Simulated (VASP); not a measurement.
A run of VASP 6.6.1 is set up as follows.

Contents of INCAR:

```
PREC = Accurate ; ENCUT = 520
EDIFF = 1E-6 ; ISMEAR = -1
SIGMA = 0.05 ; LREAL = Auto
LASPH = T ; NELM = 120
ALGO = Normal ; ISIF = 2
LWAVE = F ; LCHARG = F
GGA = PE ; IVDW = 12
NBANDS = 87 ; GGA_COMPAT = F
```

The input KPOINTS:

```
Automatic mesh
0
Gamma
  1 1 1
```

Contents of POSCAR:

```
H18C10O11
1.0
    8.4768530000      0.0219140000      0.1671600000
    0.0219140000      8.5647600000     -0.0361260000
    0.1671600000     -0.0361260000      8.4400800000
C O H
10 11 18
Direct
    0.6364420741     -0.0479035201      0.1485035427
    0.4803770098      0.0247117653      0.2014427489
    0.4324986124      0.5245492762      0.1859168869
    0.3600743209      0.6578464062      0.1076026928
    0.5288492040      0.3791579140      0.7137722659
    0.6111888149      0.2721081113      0.5933194775
    0.9660864800      0.5371646772      0.3586713153
    0.8180342158      0.8261507465      0.6092362777
    0.1386674634      0.1744722181      0.4858393914
    0.3396242144      0.8644798847      0.6395743425
    0.3651825319      0.0524931022      0.0828608797
    0.1956894452      0.6348750115      0.0924664277
    0.5898790554      0.3368363955      0.4414963328
    1.0417632939      0.5542818205      0.4766640639
    0.8680262106      0.5228899879      0.2698660039
    0.7393316833      0.7746984506      0.7143889717
    0.8893563255      0.8650894334      0.4947331563
    0.0967786313      0.1496795932      0.6170237497
    0.1815425445      0.1885641581      0.3539025006
    0.4569266459      0.9386695875      0.6558386318
    0.2425921147      0.7772617078      0.6110875322
    0.4043133731      0.1308220127      0.0199098886
    0.4246185855     -0.0483812215      0.2915224663
    0.5097133770      0.1330707557      0.2543582082
    0.7251318301     -0.0035423571      0.2311659359
    0.6315395926     -0.1722974521      0.1454141932
    0.6752132817     -0.0113701788      0.0225259226
    0.1843687763      0.5242065472      0.0870155734
    0.3686778286      0.7655067984      0.1788521569
    0.4097062585      0.6761638889     -0.0121870174
    0.5055998793      0.5643731754      0.2795912443
    0.3440831681      0.4487459645      0.2364425994
    0.5278277555      0.4510346743      0.1154446867
    0.6819780841      0.3067689891      0.3777787509
    0.7394961771      0.2788555221      0.6155107243
    0.5664135841      0.1500029307      0.5827240158
    0.5488435910      0.3250297264      0.8339965177
    0.5852165136      0.4959857315      0.7037365982
    0.3995770905      0.3708032932      0.7030267881
```

Potentials or basis: VASP PAW PBE potentials, release 64 (C, O, H).

Run with:

```console
$ cat potpaw_PBE.64/C/POTCAR potpaw_PBE.64/O/POTCAR potpaw_PBE.64/H/POTCAR > POTCAR
$ mpirun -np 1 vasp_gam > vasp.out
```

Task: Estimate the dispersion energy per atom.

Result: -0.036 eV.

Task: Estimate the largest force.

Result: 5.958 eV/Å.

Stress tensor (GPa, compression positive):
```
 1.10  0.41  0.09
 0.41  1.80 -0.69
 0.09 -0.69  1.27
```

Caveat: the k points lie up to 0.74 Å⁻¹ apart; the atoms stand as in a frame of molecular dynamics.

Run time: the PBE+D3(BJ) single point behind this (39 atoms in its input) took 2.5 min of wall time on one MPI rank of Intel Xeon (Emerald Rapids). The host was shared, so the time is rough.
